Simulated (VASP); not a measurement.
Sn2H3Br: single point with PBE

Sn2H3Br:

```
Sn H Br
1.0
    -1.91111    1.91111    7.04546
     1.91111   -1.91111    7.04546
     1.91111    1.91111   -7.04546
Sn H Br
2 3 1
Direct
  0.36161 0.36161 0.00000
  0.63839 0.63839 0.00000
  0.25000 0.75000 0.50000
  0.67710 0.17710 0.50000
  0.82290 0.32290 0.50000
  0.00000 0.00000 0.00000
```

The cell was generated, and may not be a known phase.

* Program: VASP 6.6.1
* Task: single point
* Functional: PBE
* Potentials or basis: VASP PAW PBE potentials, release 64 (Sn_d, H, Br)
* Cutoff: 500 eV
* k mesh: 4 × 4 × 4
* Occupations: gaussian, width 0.15 eV
* Spin: no spin polarisation

| Quantity | Value |
| --- | --- |
| Pressure | 0.0 GPa |
| Largest force | 0.035 eV/Å |
| Band gap on the k mesh | zero (bands 19 and 20 overlap by 1.54 eV) |

Forces on the atoms (eV/Å):
```
Sn   0.000  0.000 -0.035
Sn   0.000  0.000  0.035
H    0.000  0.000  0.000
H    0.000  0.000  0.021
H    0.000  0.000 -0.021
Br   0.000  0.000  0.000
```

Stress tensor (GPa, compression positive):
```
-0.02  0.00  0.00
 0.00 -0.02  0.00
 0.00  0.00 -0.10
```

Levels at points of the mesh, in eV from the Fermi level:
```
           k point  band 15  band 16  band 17  band 18  band 19  band 20  band 21  band 22  band 23  band 24
(0.00, 0.00, 0.00)    -3.22    -3.22    -3.15    -1.89     0.95     1.41     1.41     3.42     3.42     3.55
(0.50, 0.00, 0.00)    -4.92    -4.11    -2.77    -2.30     0.19     1.08     2.44     2.51     3.09     3.31
(0.50, 0.50, 0.00)    -5.66    -5.14    -3.84    -3.81    -3.72    -0.59    -0.02     1.42     2.62     4.05
(0.50, 0.50, 0.50)    -3.24    -3.24    -2.19    -0.87    -0.10     2.02     2.02     2.30     2.59     2.59
```

Wall time 100 s on 1 thread of Intel Xeon 8481C, on a shared host, peak memory 0.43 GiB.

Caveat: the k points lie up to 0.43 Å⁻¹ apart, too coarse for converged energies and pressures of a metal; spin-orbit coupling is left out, which moves the levels of the heavy elements.
